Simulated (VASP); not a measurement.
# CoMo2S4 (P1) in VASP: single point with PBE+U

Aim: the single point of CoMo2S4 with PBE+U.

Program: VASP 6.6.1. These are calculated values, not measurements. Logs are shortened: lines on timing, memory, paths and dates and some standing lists are left out, and cuts for length are marked.

### Step 1. The cell of the first run

The typed cell holds 7 atoms: a = 3.214 Å, b = 6.548 Å, c = 5.893 Å, α = 114.85°, β = 88.66°, γ = 105.74°.

### Step 2. Single point, PBE+U, collinear spin

File INCAR:

```
ALGO = Normal ; EDIFF = 1E-6
ENCUT = 520 ; GGA = PE
ISIF = 2 ; ISMEAR = -1
ISPIN = 2 ; ISYM = 0
LASPH = T ; LCHARG = F
LDAU = T ; LDAUJ = 0 0 0
LDAUL = -1 2 2 ; LDAUPRINT = 1
LDAUTYPE = 2 ; LDAUU = 0 2.34 0.72
LMAXMIX = 4 ; LORBIT = 11
LREAL = F ; LWAVE = F
MAGMOM = -0.05 -0.03 0.01 -0.01 1.77 0.02 -0.03 ; NBANDS = 44
NELM = 150 ; PREC = Accurate
SIGMA = 0.1
```

File KPOINTS:

```
Automatic mesh
0
Gamma
  6 3 4
  0.5 0 0.5
```

File POSCAR:

```
CoMo2S4
1.0
   -0.0078320000      3.2137840000     -0.0475820000
    3.6653720000     -1.6906760000      5.1557960000
    2.8565520000      0.0681410000     -5.1544550000
S Co Mo
4 1 2
Direct
    0.9854300000      0.9803200000      0.9830160000
    0.3393540000      0.7232350000      0.0209550000
    0.0992720000      0.2107570000      0.4421120000
    0.9034350000      0.7794060000      0.5484640000
    0.6291670000      0.2720390000      0.9787910000
    0.2353390000      0.5076900000      0.3061650000
    0.7648690000      0.4729390000      0.6777770000
```

Potentials or basis: VASP PAW PBE potentials, release 64 (S, Co, Mo_sv).

The run is started by

```
$ cat potpaw_PBE.64/S/POTCAR potpaw_PBE.64/Co/POTCAR potpaw_PBE.64/Mo_sv/POTCAR > POTCAR
$ mpirun -np 1 vasp_std > vasp.out
```

OUTCAR:

```text
EDIFF = 1E-6
   ENCUT = 520
   GGA = PE
   ISIF = 2
   ISMEAR = -1
   ISPIN = 2
   ISYM = 0
   LASPH = T
   LORBIT = 11
   LREAL = F
   NELM = 150
   PREC = Accurate

 ion  position               nearest neighbor table
   1  0.985  0.980  0.983-   4 2.32   2 2.35   2 2.37   5 2.41   3 2.46   5 2.49   7 2.92   6 3.04

   2  0.339  0.723  0.021-   1 2.35   1 2.37   7 2.44   6 2.58   7 2.64
   3  0.099  0.211  0.442-   7 2.23   6 2.33   7 2.37   1 2.46
   4  0.903  0.779  0.548-   6 2.27   1 2.32   7 2.36   6 2.40
   5  0.629  0.272  0.979-   1 2.41   6 2.44   6 2.48   1 2.49   7 2.59
   6  0.235  0.508  0.306-   4 2.27   3 2.33   4 2.40   5 2.44   5 2.48   2 2.58   7 2.69   7 2.92
                             1 3.04
   7  0.765  0.473  0.678-   3 2.23   4 2.36   3 2.37   2 2.44   5 2.59   2 2.64   6 2.69   1 2.92
                             6 2.92

IMPORTANT INFORMATION: All symmetrisations will be switched off!
NOSYMM: (Re-)initialisation of all symmetry stuff for point group C_1.

----------------------------------------------------------------------------------------

                                     Primitive cell

  volume of cell :     107.7428

  direct lattice vectors                    reciprocal lattice vectors
    -0.007832000  3.213784000 -0.047582000     0.077621828  0.312046817  0.047142515
     3.665372000 -1.690676000  5.155796000     0.153718526  0.001636213  0.085211037
     2.856552000  0.068141000 -5.154455000     0.153041972 -0.001243940 -0.109208910

  length of vectors
     3.214145763  6.547943924  5.893465778     0.324993510  0.175763999  0.188015900

  position of ions in fractional coordinates (direct lattice)
     0.985430000  0.980320000  0.983016000
     0.339354000  0.723235000  0.020955000
     0.099272000  0.210757000  0.442112000
     0.903435000  0.779406000  0.548464000
     0.629167000  0.272039000  0.978791000
     0.235339000  0.507690000  0.306165000
     0.764869000  0.472939000  0.677777000

  ion indices of the primitive-cell ions
   primitive index   ion index
                 1           1
                 2           2
                 3           3
                 4           4
                 5           5
                 6           6
                 7           7

----------------------------------------------------------------------------------------

 KPOINTS: Automatic mesh

Automatic generation of k-mesh.
 Grid dimensions read from file:
 generate k-points for:    6    3    4

 Generating k-lattice:

  Cartesian coordinates                     Fractional coordinates (reciprocal lattice)
     0.012936971  0.052007803  0.007857086     0.166666667  0.000000000  0.000000000
     0.051239509  0.000545404  0.028403679     0.000000000  0.333333333  0.000000000
     0.038260493 -0.000310985 -0.027302227     0.000000000  0.000000000  0.250000000

  Length of vectors
     0.054165585  0.058588000  0.047003975

  Shift w.r.t. Gamma in fractional coordinates (k-lattice)
     0.500000000  0.000000000  0.500000000

 Subroutine IBZKPT returns following result:
 ===========================================

 Found     36 irreducible k-points:

 Following reciprocal coordinates:
            Coordinates               Weight
  0.083333 -0.000000  0.125000      2.000000
  0.250000  0.000000  0.125000      2.000000
  0.416667  0.000000  0.125000      2.000000
 -0.416667 -0.000000  0.125000      2.000000
 -0.250000 -0.000000  0.125000      2.000000
 -0.083333 -0.000000  0.125000      2.000000
[... 16 lines left out ...]
 -0.250000 -0.000000  0.375000      2.000000
 -0.083333  0.000000  0.375000      2.000000
[... 23 lines left out ...]
   IBRION =     -1    ionic relax: 0-MD 1-quasi-New 2-CG
   NFREE  =      0    steps in history (QN), initial steepest desc. (CG)
   ISIF   =      2    stress and relaxation
   ISYM   =      0    0-nonsym 1-usesym 2-fastsym
   POTIM  = 0.5000    time-step for ionic-motion
   TEBEG  =    0.0;   TEEND  =   0.0 temperature during run
   PSTRESS=    0.0 pullay stress
   NELECT =      61.0000    total number of electrons
   NUPDOWN=      -1.0000    fix difference up-down
   EMIN   =  10.00;   EMAX   =-10.00  energy-range for DOS
   EFERMI =   0.00;   METHOD = LEGACY
   ISMEAR =    -1;   SIGMA  =   0.10  broadening in eV -4-tet -1-fermi 0-gaus
   EFERMI_NEDOS =   21; number of points for ismear=-14 and -15
   IALGO  =     38    algorithm
   IMIX   =      4    mixing-type and parameters
     AMIX     =   0.40;   BMIX     =  1.00
     AMIX_MAG =   1.60;   BMIX_MAG =  1.00
  volume/ion in A,a.u.               =      15.39       103.87
  Fermi-wavevector in a.u.,A,eV,Ry     =   1.354322  2.559298 24.955656  1.834189
  Thomas-Fermi vector in A             =   2.481504
   LORBIT       =     11    0 simple, 1 ext, 2 COOP (PROOUT), +10 PAW based schemes
 LDA+U is selected, type is set to LDAUTYPE =  2
   angular momentum for each species LDAUL =    -1    2    2
   U (eV)           for each species LDAUU =   0.0  2.3  0.7
   J (eV)           for each species LDAUJ =   0.0  0.0  0.0
   GGA     = PE    functional components
   LHFCALC =     F    Hartree Fock is set to
   AEXX    =    0.0000 exact exchange contribution
   IVDW    =     0    specifies the selected vdW correction
   LEPSILON=     F    determine dielectric tensor
   LRPA    =     F    only Hartree local field effects (RPA)
 spin polarized calculation
  energy-cutoff  :      520.00
  volume of cell :      107.74
 maximum number of plane-waves:      2927
   NGX = 11   NGY = 25   NGZ = 21

atom =   5  type =  2  l = 2

 onsite density matrix

spin component  1
[... 83 lines left out ...]
  o =  0.3532  v =  0.3394  0.0682 -0.5519  0.1275 -0.7478  0.0000  0.0000  0.0000  0.0000  0.0000      0.0000  0.0000  0.0000  0.0000  0.0000  0.0000  0.0000  0.0000  0.0000  0.0000
  o =  0.3724  v =  0.0000  0.0000  0.0000  0.0000  0.0000 -0.6167  0.0604  0.4151 -0.0620  0.6633      0.0000  0.0000  0.0000  0.0000  0.0000  0.0000  0.0000  0.0000  0.0000  0.0000
  o =  0.3824  v =  0.8698 -0.3183  0.3628  0.0181  0.1011  0.0000  0.0000  0.0000  0.0000  0.0000      0.0000  0.0000  0.0000  0.0000  0.0000  0.0000  0.0000  0.0000  0.0000  0.0000
  o =  0.3864  v =  0.0000  0.0000  0.0000  0.0000  0.0000  0.7234 -0.3301  0.4185 -0.0505  0.4360      0.0000  0.0000  0.0000  0.0000  0.0000  0.0000  0.0000  0.0000  0.0000  0.0000
  o =  0.4010  v = -0.2200  0.0448  0.6953  0.4215 -0.5371  0.0000  0.0000  0.0000  0.0000  0.0000      0.0000  0.0000  0.0000  0.0000  0.0000  0.0000  0.0000  0.0000  0.0000  0.0000
  o =  0.4095  v =  0.0000  0.0000  0.0000  0.0000  0.0000  0.0688 -0.0414 -0.6774 -0.5864  0.4368      0.0000  0.0000  0.0000  0.0000  0.0000  0.0000  0.0000  0.0000  0.0000  0.0000
  o =  0.4473  v = -0.1823 -0.4872  0.1494 -0.7568 -0.3665  0.0000  0.0000  0.0000  0.0000  0.0000      0.0000  0.0000  0.0000  0.0000  0.0000  0.0000  0.0000  0.0000  0.0000  0.0000
  o =  0.4498  v =  0.0000  0.0000  0.0000  0.0000  0.0000 -0.2024 -0.4708  0.3278 -0.6773 -0.4137      0.0000  0.0000  0.0000  0.0000  0.0000  0.0000  0.0000  0.0000  0.0000  0.0000
  o =  0.4845  v =  0.2160  0.8091  0.2407 -0.4827 -0.0881  0.0000  0.0000  0.0000  0.0000  0.0000      0.0000  0.0000  0.0000  0.0000  0.0000  0.0000  0.0000  0.0000  0.0000  0.0000
  o =  0.4879  v =  0.0000  0.0000  0.0000  0.0000  0.0000  0.2253  0.8149  0.2938 -0.4369 -0.0893      0.0000  0.0000  0.0000  0.0000  0.0000  0.0000  0.0000  0.0000  0.0000  0.0000

 number of electron      61.0000002 magnetization       1.5546962

 Free energy of the ion-electron system (eV)
  ---------------------------------------------------
  ext. energy  EPLUGINS =         0.00000000
  ---------------------------------------------------
  free energy    TOTEN  =       -40.85476774 eV

  energy without entropy =      -40.71260899  energy(sigma->0) =      -40.78368836

 E-fermi :   9.4919     XC(G=0): -11.6400

 val. band max:        9.4842574284   @ k =  -0.4167   0.3333   0.1250
 cond. band min:       9.4923345536   @ k =  -0.4167   0.3333   0.3750
 fundamental gap:      0.0080771252
 Fermi energy:         9.4918876798

 spin component 1

 k-point     1 :       0.0833   -0.0000    0.1250
  band No.  band energies     occupation
      1     -51.7853      1.00000
      2     -51.6600      1.00000
      3     -26.2144      1.00000
      4     -26.0198      1.00000
      5     -25.9539      1.00000
      6     -25.8656      1.00000
[... 2153 lines left out ...]
     41      14.6136      0.00000
     42      15.8864      0.00000

 [... further k-points ...]

 [bands above 42 left out]

------------------------ aborting loop because EDIFF is reached ----------------------------------------

  FORCE on cell =-STRESS in cart. coord.  units (eV):
  Direction    XX          YY          ZZ          XY          YZ          ZX
  --------------------------------------------------------------------------------------
  -------------------------------------------------------------------------------------
  Total       13.1087633      8.6759794      8.1532281     -3.2956863      1.3178898      0.8212932
  in kB      194.9324278    129.0152007    121.2416841    -49.0081418     19.5975359     12.2129498
  external PRESSURE =     148.3964375 kB  Pullay stress =       0.0000000 kB

 VOLUME and BASIS-vectors are now :
 -----------------------------------------------------------------------------
  energy-cutoff  :      520.00
  volume of cell :      107.74
      direct lattice vectors                 reciprocal lattice vectors
    -0.007832000  3.213784000 -0.047582000     0.077621828  0.312046817  0.047142515
     3.665372000 -1.690676000  5.155796000     0.153718526  0.001636213  0.085211037
     2.856552000  0.068141000 -5.154455000     0.153041972 -0.001243940 -0.109208910

 POSITION                                       TOTAL-FORCE (eV/Angst)
 -----------------------------------------------------------------------------------
      6.39356      1.57654     -0.05947         2.817391     -0.152169      2.900907
      2.70813     -0.13072      3.60469        -1.817048      0.329174     -2.794584
      2.03464     -0.00716     -1.19695        -0.921875      0.958460     -1.314412
      4.41645      1.62309      1.14844         0.147886     -0.814762      1.083070
      3.78816      1.62877     -3.67249        -1.454025      0.228100     -0.212508
      2.73361     -0.08115      1.02823        -0.096084      1.437823      0.498563
      3.66361      1.70472     -1.09159         1.323754     -1.986626     -0.161035
 -----------------------------------------------------------------------------------
    total drift:                                0.000093     -0.000033      0.000448

  FREE ENERGIE OF THE ION-ELECTRON SYSTEM (eV)
  ---------------------------------------------------
  free  energy   TOTEN  =       -40.8547677353 eV

  energy  without entropy=      -40.7126089941  energy(sigma->0) =      -40.78368836

 total charge

# of ion       s       p       d       tot
------------------------------------------
    1        1.433   2.136   0.000   3.570
    2        1.381   2.282   0.000   3.663
    3        1.365   2.371   0.000   3.736
    4        1.368   2.338   0.000   3.706
    5        0.481   0.326   7.373   8.180
    6        2.310   6.207   4.103  12.620
    7        2.304   6.207   4.116  12.626
--------------------------------------------------
tot         10.642  21.867  15.592  48.101

 magnetization (x)

# of ion       s       p       d       tot
------------------------------------------
    1        0.002  -0.031   0.000  -0.029
    2       -0.005  -0.019   0.000  -0.025
    3        0.000   0.007   0.000   0.008
    4        0.001  -0.013   0.000  -0.012
    5        0.021   0.010   1.614   1.645
    6       -0.004  -0.005   0.025   0.016
    7       -0.002  -0.003  -0.037  -0.043
--------------------------------------------------
tot          0.013  -0.054   1.602   1.561
```

It took 6.8 min on 1 thread of Intel Xeon Platinum 8559C (Emerald Rapids), shared host; peak memory 0.44 GiB.

What came out:

```yaml
Free_energy: -40.8548 eV
Pressure: 14.8 GPa
Largest_force: 4.047 eV/Å
Net_moment: 1.55 μB per cell
Site_moments: S -0.03, +0.01, -0.01 (each value once); Co +1.65; Mo +0.02, -0.04 μB
Valence_electrons_inside_the_program's_atomic_spheres: S 3.57, 3.66, 3.74, 3.71; Co 8.18; Mo 12.62, 12.63
```

Forces on the atoms (eV/Å):
```
S    2.817 -0.152  2.901
S   -1.817  0.329 -2.795
S   -0.922  0.958 -1.314
S    0.148 -0.815  1.083
Co  -1.454  0.228 -0.213
Mo  -0.096  1.438  0.499
Mo   1.324 -1.987 -0.161
```

Eigenvalues of the final occupation matrices:
```tsv
site	spin	trace	eigenvalues
site 5 d	1	4.51	0.87 0.88 0.90 0.92 0.94
site 5 d	2	2.89	0.18 0.28 0.78 0.82 0.83
site 6 d	1	2.09	0.37 0.38 0.42 0.44 0.47
site 6 d	2	2.07	0.35 0.38 0.42 0.45 0.47
site 7 d	1	2.07	0.35 0.38 0.40 0.45 0.48
site 7 d	2	2.11	0.37 0.39 0.41 0.45 0.49
```

Caveat: the stress differs along the axes, from 12 to 19 GPa; a cell with one magnetic atom can't hold antiferromagnetic order, which such compounds often take; forces of over 1 eV/Å act on the atoms, so gaps and moduli don't describe the material at rest.
